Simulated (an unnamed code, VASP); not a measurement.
## Zr2SiC2 in VASP and in the unnamed code

The input INCAR:

```
ALGO = Normal ; EDIFF = 1E-6
EDIFFG = -0.04 ; ENCUT = 600
GGA = PE ; IBRION = 2
ISIF = 3 ; ISMEAR = 0
LASPH = T ; LCHARG = F
LREAL = F ; LWAVE = F
NELM = 60 ; NSW = 90
PREC = Accurate ; SIGMA = 0.1
```

The input KPOINTS:

```
k-points
0
Gamma
  6 6 4
```

File POSCAR:

```
Zr2SiC2
1.0
    4.0796758300      0.0000000000      0.0000000000
   -2.0398379200      3.5331029100      0.0000000000
    0.0000000000      0.0000000000      5.8459764100
Zr Si C
2 1 2
Direct
    0.3333333300      0.6666666700      0.4922823800
    0.6666666700      0.3333333300      0.5077176200
    0.0000000000      0.0000000000      0.5000000000
    0.0000000000      0.0000000000      0.7293252200
    0.0000000000      0.0000000000      0.2706747800
```

Input for the unnamed code:

```yaml
crystal:
  lattice:
    - [4.07967583, 0.0, 0.0]
    - [-2.03983792, 3.53310291, 0.0]
    - [0.0, 0.0, 5.84597641]
  atoms:
    - { symbol: Zr, position: [0.33333333, 0.66666667, 0.49228238] }
    - { symbol: Zr, position: [0.66666667, 0.33333333, 0.50771762] }
    - { symbol: Si, position: [0.0, 0.0, 0.5] }
    - { symbol: C, position: [0.0, 0.0, 0.72932522] }
    - { symbol: C, position: [0.0, 0.0, 0.27067478] }
basis:
  ecutwfc: 420
kpoints:
  mp_grid: { grid: [6, 6, 4] }
hamiltonian:
  xc: pbe
scf:
  occupations: { method: gaussian, width: 0.1 }
  lower_state_search: "off"
output:
  forces: true
  stress: true
  eigenvalues: true
relax:
  adjacent_minimum: "off"
  f_tol: 0.04
  max_steps: 70
  cell: { stress_tol: 0.4 }
```

Alike in both runs: task relaxation of cell and atoms; functional PBE; k mesh 6 × 6 × 4; occupations gaussian, width 0.1 eV; no spin polarisation.

|  | VASP | unnamed code |
| --- | --- | --- |
| version | VASP 6.6.1 | unnamed code |
| potentials or method | VASP PAW PBE potentials, release 64 (Zr_sv, Si, C) | scalar-relativistic, plane waves, PAW |
| plane-wave cutoff (eV) | 600 | 420 |
| valence electrons in the cell | 36 | 36 |

VASP gave:

```
gap on the k mesh at the Fermi level, each at its own relaxed structure (eV)  : none
relaxed volume (Å³/atom)                                                      : 19.90
relaxed length of the cell vector where the two differ most in proportion (Å) : 5.057
```

**Question.** Which values does the unnamed code return?

**Answer.** gap on the k mesh at the Fermi level, each at its own relaxed structure (eV): none; relaxed volume (Å³/atom): 16.48; relaxed length of the cell vector where the two differ most in proportion (Å): 6.615.

A gap of «none» marks a metal or a gap that the smearing closes. One of these differences is far larger than is usual between the two programs; its cause wasn't traced.

Noted on VASP's run: the volume moved by over 15 %.

Time and hardware:

- unnamed code: 46 s of wall time on 1 thread of an Arm Neoverse V2, started by `dft run input.yaml --threads 1 --pin off --max-ram 2560MiB --backend cpu --events-out ev --progress --plain --runs-dir out`.

Each time is that of a single run on a host shared with other jobs, which can slow it. The unnamed code's time covers its whole relaxation, of 16 steps. The unnamed code was a development build.
